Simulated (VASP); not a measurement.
Wanted: the native input for a VASP 6.6.1 run.

```
Task                   : single point
Functional             : PBE
Potentials or basis    : VASP PAW PBE potentials, release 64 (In_d, Te, O)
Cutoff                 : 600 eV
k mesh                 : 2 × 2 × 2
Occupations            : gaussian, width 0.15 eV
Spin                   : no spin polarisation
Dipole correction      : no
Further INCAR settings : ALGO = Normal; EDIFF = 1e-06; NBANDS = 30
```

The structure of In2Te2O lies in POSCAR:

```
In2Te2O
1.0
    3.2411685109     -4.9356706640      0.0000000000
    3.2411685109      4.9356706640      0.0000000000
    0.0000000000      0.0000000000      6.0900144600
In Te O
2 2 1
Direct
    0.0000000000      0.0000000000      0.0000000000
    0.0000000000      0.0000000000      0.5000000000
    0.2864233738      0.7135766262      0.0000000000
    0.7135766262      0.2864233738      0.0000000000
    0.5000000000      0.5000000000      0.0000000000
```

The cell was generated, and may not be a known phase.

The input as run:

INCAR

```
SYSTEM = In2Te2O
  ALGO = Normal
  EDIFF = 1E-6
  ENCUT = 600
  GGA = PE
  GGA_COMPAT = .False.
  ISIF = 2
  ISMEAR = 0
  LASPH = .True.
  LCHARG = .True.
  LELF = .True.
  LREAL = .False.
  LVHAR = .True.
  LWAVE = .False.
  NBANDS = 30
  NELM = 120
  PREC = Accurate
  SIGMA = 0.15
```

KPOINTS

```
k-points
0
Gamma
  2 2 2
  0 0 0
```

Potentials or basis: VASP PAW PBE potentials, release 64 (In_d, Te, O).

Launch:

```bash
$ cat potpaw_PBE.64/In_d/POTCAR potpaw_PBE.64/Te/POTCAR potpaw_PBE.64/O/POTCAR > POTCAR
$ mpirun -np 1 vasp_std > vasp.out
```

It gave:

- Pressure: 0.1 GPa
- Largest force: 0.071 eV/Å
- Band gap on the k mesh: zero (bands 22 and 23 overlap by 1.26 eV)

Caveat: the k points lie up to 0.58 Å⁻¹ apart, too coarse for converged energies and pressures of a metal; spin-orbit coupling is left out, which moves the levels of the heavy elements.

Run time: 110 s on 1 thread of Intel Xeon 8481C, with other jobs on the host, peak memory 0.35 GiB.
